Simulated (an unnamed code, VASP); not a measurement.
**MgRuC6N6: VASP beside the unnamed code**

File INCAR:

```
SYSTEM = MgRuC6N6
PREC = Accurate
ENCUT = 520
EDIFF = 1E-6
ISMEAR = 0
SIGMA = 0.1
LREAL = .False.
LASPH = .True.
NELM = 150
ALGO = Normal
ISIF = 2
LWAVE = .False.
LCHARG = .False.
ISPIN = 2
MAGMOM = 0 1 0 0 0 0 0 0 0 0 0 0 0 0
LORBIT = 11
LMAXMIX = 4
GGA = PE
NBANDS = 52
```

KPOINTS

```
Automatic mesh
0
Gamma
  4 4 4
  0 0 0
```

The input POSCAR:

```
MgRuC6N6
1.0
    0.0000000000      5.1350000000      5.1350000000
    5.1350000000      0.0000000000      5.1350000000
    5.1350000000      5.1350000000      0.0000000000
Mg Ru C N
1 1 6 6
Direct
    0.0000000000      0.0000000000      0.0000000000
    0.5000000000      0.5000000000      0.5000000000
    0.8072054500      0.1927945500      0.1927945500
    0.1927945500      0.8072054500      0.1927945500
    0.1927945500      0.1927945500      0.8072054500
    0.1927945500      0.8072054500      0.8072054500
    0.8072054500      0.1927945500      0.8072054500
    0.8072054500      0.8072054500      0.1927945500
    0.6932814000      0.3067186000      0.3067186000
    0.3067186000      0.6932814000      0.3067186000
    0.3067186000      0.3067186000      0.6932814000
    0.3067186000      0.6932814000      0.6932814000
    0.6932814000      0.3067186000      0.6932814000
    0.6932814000      0.6932814000      0.3067186000
```

Input for the unnamed code:

```yaml
crystal:
  lattice:
    - [0.0, 5.135, 5.135]
    - [5.135, 0.0, 5.135]
    - [5.135, 5.135, 0.0]
  atoms:
    - { symbol: Mg, position: [0.0, 0.0, 0.0] }
    - { symbol: Ru, position: [0.5, 0.5, 0.5], spin: 1.0 }
    - { symbol: C, position: [0.80720545, 0.19279455, 0.19279455] }
    - { symbol: C, position: [0.19279455, 0.80720545, 0.19279455] }
    - { symbol: C, position: [0.19279455, 0.19279455, 0.80720545] }
    - { symbol: C, position: [0.19279455, 0.80720545, 0.80720545] }
    - { symbol: C, position: [0.80720545, 0.19279455, 0.80720545] }
    - { symbol: C, position: [0.80720545, 0.80720545, 0.19279455] }
    - { symbol: "N", position: [0.6932814, 0.3067186, 0.3067186] }
    - { symbol: "N", position: [0.3067186, 0.6932814, 0.3067186] }
    - { symbol: "N", position: [0.3067186, 0.3067186, 0.6932814] }
    - { symbol: "N", position: [0.3067186, 0.6932814, 0.6932814] }
    - { symbol: "N", position: [0.6932814, 0.3067186, 0.6932814] }
    - { symbol: "N", position: [0.6932814, 0.6932814, 0.3067186] }
basis:
  ecutwfc: 420
kpoints:
  mp_grid: { grid: [4, 4, 4] }
hamiltonian:
  xc: pbe
scf:
  occupations: { method: gaussian, width: 0.1 }
  lower_state_search: "off"
output:
  forces: true
  stress: true
  eigenvalues: true
  populations: true
magnetization:
  spin_polarized: true
```

Alike in both runs: task single point; functional PBE; k mesh 4 × 4 × 4; occupations gaussian, width 0.1 eV; collinear spin.

|  | VASP | unnamed code |
| --- | --- | --- |
| version | VASP 6.6.1 | unnamed code |
| potentials or method | VASP PAW PBE potentials, release 64 (Mg, Ru_pv, C, N) | scalar-relativistic, plane waves, PAW |
| plane-wave cutoff (eV) | 520 | 420 |
| valence electrons in the cell | 70 | 80 |

The unnamed code gave:

- gap on the k mesh at the Fermi level (eV): none
- pressure (GPa): 7.7
- rms of the force components (eV/Å): 0.885
- net moment per atom (μB): 0.14
- size of the moment on the site where the two differ most (μB): 0.97

Q: What did VASP give for the same quantities?

A: gap on the k mesh at the Fermi level (eV): none; pressure (GPa): 8.1; rms of the force components (eV/Å): 0.818; net moment per atom (μB): 0.14; size of the moment on the site where the two differ most (μB): 1.29.

Site moments also hang on the region over which each program counts them. Atom by atom the forces differ by 0.199 eV/Å (rms over components). A gap of «none» marks a metal or a gap that the smearing closes. VASP's potentials hold 70 valence electrons a cell and the unnamed code's 80, so a difference there can come from the potentials and not from the codes.

Noted on VASP's run: the standard files for N, O and F lose accuracy on very short bonds.

Run times:

- unnamed code: 9 s of wall time on 1 thread of an AMD EPYC 9R45 (Zen 5), started by `dft run input.yaml --threads 1 --pin off --max-ram 2560MiB --backend cpu --events-out ev --progress --plain --runs-dir out`.

Each time is that of a single run on a host shared with other jobs, which can slow it. A time includes anything else that the run computed. The unnamed code was a development build.
